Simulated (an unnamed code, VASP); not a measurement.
## Two plane-wave programs on SiO2

```xyz
12
Lattice="-2.8074 2.8074 5.6150 2.8074 -2.8074 5.6150 2.8074 2.8074 -5.6150" Properties=species:S:1:pos:R:3 pbc="T T T"
Si    2.0231   -1.4037    7.0188
Si   -1.4037    2.0231    4.2113
Si    4.2112    0.7844   -1.4038
Si    0.7844    4.2112    1.4038
O    -1.2203    1.2203    5.6150
O     1.2203   -1.2203    5.6150
O     0.0000    2.8074    4.1071
O     0.0000    0.0000    9.9305
O     0.0000    0.0000    1.2995
O     1.5872   -1.2203    2.8075
O     4.0277    1.2203    2.8075
O     0.0000    2.8074    1.5080
```

Alike in both runs: functional r2SCAN; k mesh 6 × 6 × 6; occupations gaussian, width 0.02 eV; no spin polarisation.

The unnamed code relaxed the structure, and its values are those at the end. VASP's run is a single point on that final structure, the one shown.

|  | VASP | unnamed code |
| --- | --- | --- |
| version | VASP 6.6.1 | unnamed code |
| potentials or method | VASP PAW PBE potentials, release 64 (Si, O) | scalar-relativistic, plane waves, PAW |
| plane-wave cutoff (eV) | 520 | 500 |
| valence electrons in the cell | 64 | 64 |

|  | VASP | unnamed code | unnamed code less VASP |
| --- | --- | --- | --- |
| gap on the k mesh at the Fermi level (eV) | 5.58 | 5.58 | -0.001 |
| least direct gap on the mesh (eV) | 5.58 | 5.58 | -0.001 |
| pressure (GPa) | 0.2 | 0.0 | -0.19 |
| rms of the force components (eV/Å) | 0.005 | 0.001 | -0.0040 |

VASP's potentials were made for PBE, not for r2SCAN. The functional is the same, so the differences come from potentials, cutoffs and numerics.

Run times:

|  | unnamed code | VASP |
| --- | --- | --- |
| wall time | 147 s | not given |
| run on | 2 threads | 1 core |
| processor | Intel Xeon Platinum 8259CL (Skylake/Cascade Lake) | Intel Xeon Platinum 8488C (Sapphire Rapids) |
| launch command | `dft run input.yaml --threads 2 --pin off --max-ram 5120MiB --backend cpu --events-out ev --progress --plain --runs-dir out` | `mpirun -np 1 vasp_std > vasp.out` |

Each run was timed once on a shared host, so it is rough. The unnamed code's time covers its whole relaxation, of 6 steps. The unnamed code was a development build.
